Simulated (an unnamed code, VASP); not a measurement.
# One calculation of Ta, two programs

File INCAR:

```
ALGO = Fast
EDIFF = 1E-7
ENCUT = 520
GGA = PE
ISIF = 2
ISMEAR = 0
LASPH = True
LCHARG = False
LREAL = False
LWAVE = False
NBANDS = 18
NELM = 100
PREC = Accurate
SIGMA = 0.15
```

The input KPOINTS:

```
k-points
0
Gamma
  22 22 14
```

File POSCAR:

```
Ta
1.0
   -1.6593948201      1.6593948201      1.6593948201
    1.6593948201     -1.6593948201      1.6593948201
    3.3187896402      3.3187896402      0.0000000000
Ta
2
Direct
    0.0213061645     -0.0213061645      0.0000000000
    0.4786938355      0.5213061645      0.5000000000
```

Input for the unnamed code:

```yaml
crystal:
  lattice:
    - [-1.6593948201, 1.6593948201, 1.6593948201]
    - [1.6593948201, -1.6593948201, 1.6593948201]
    - [3.3187896402, 3.3187896402, 0.0]
  atoms:
    - { symbol: Ta, position: [0.0213061645, -0.0213061645, 0.0] }
    - { symbol: Ta, position: [0.4786938355, 0.5213061645, 0.5] }
basis:
  ecutwfc: 420
kpoints:
  mp_grid: { grid: [22, 22, 14] }
hamiltonian:
  xc: pbe
scf:
  occupations: { method: gaussian, width: 0.15 }
output:
  forces: true
  stress: true
  eigenvalues: true
```

Change from the starting cell: mode 4 (88.7 1/cm) frozen in, largest displacement -0.100 Å.

Alike in both runs: task single point; functional PBE; k mesh 22 × 22 × 14; occupations gaussian, width 0.15 eV; no spin polarisation.

|  | VASP | unnamed code |
| --- | --- | --- |
| version | VASP 6.6.1 | unnamed code |
| potentials or method | VASP PAW PBE potentials, release 64 (Ta_pv) | scalar-relativistic, plane waves, PAW |
| plane-wave cutoff (eV) | 520 | 420 |
| valence electrons in the cell | 22 | 26 |

VASP gave:

* gap on the k mesh at the Fermi level (eV): none
* pressure (GPa): 0.8
* traceless stress, the component that is largest in VASP (GPa): 0.10
* rms of the force components (eV/Å): 0.289

**Question.** Estimate the unnamed code's values.

**Answer.** gap on the k mesh at the Fermi level (eV): none; pressure (GPa): 0.7; traceless stress, the component that is largest in VASP (GPa): 0.10; rms of the force components (eV/Å): 0.290.

Atom by atom the forces differ by 0.000 eV/Å (rms over components). A gap of «none» marks a metal or a gap that the smearing closes. The functional is the same, so the differences come from potentials, cutoffs and numerics. VASP's potentials hold 22 valence electrons a cell and the unnamed code's 26, so a difference there can come from the potentials and not from the codes.

Neither program's run includes spin-orbit coupling.

Cost of the runs:

|  | unnamed code | VASP |
| --- | --- | --- |
| wall time | 38 s | not given |
| run on | 2 threads | 1 core |
| processor | Intel Xeon at 2.5 GHz (Skylake/Cascade Lake) | Intel Xeon 6975P-C (Granite Rapids) |
| launch command | `dft run input.yaml --threads 2 --pin off --max-ram 5120MiB --backend cpu --events-out ev --progress --plain --runs-dir out` | `mpirun -np 1 vasp_std > vasp.out` |

Each run was timed once on a shared host, so it is rough. A run may also have computed things that aren't shown. The unnamed code was a development build.
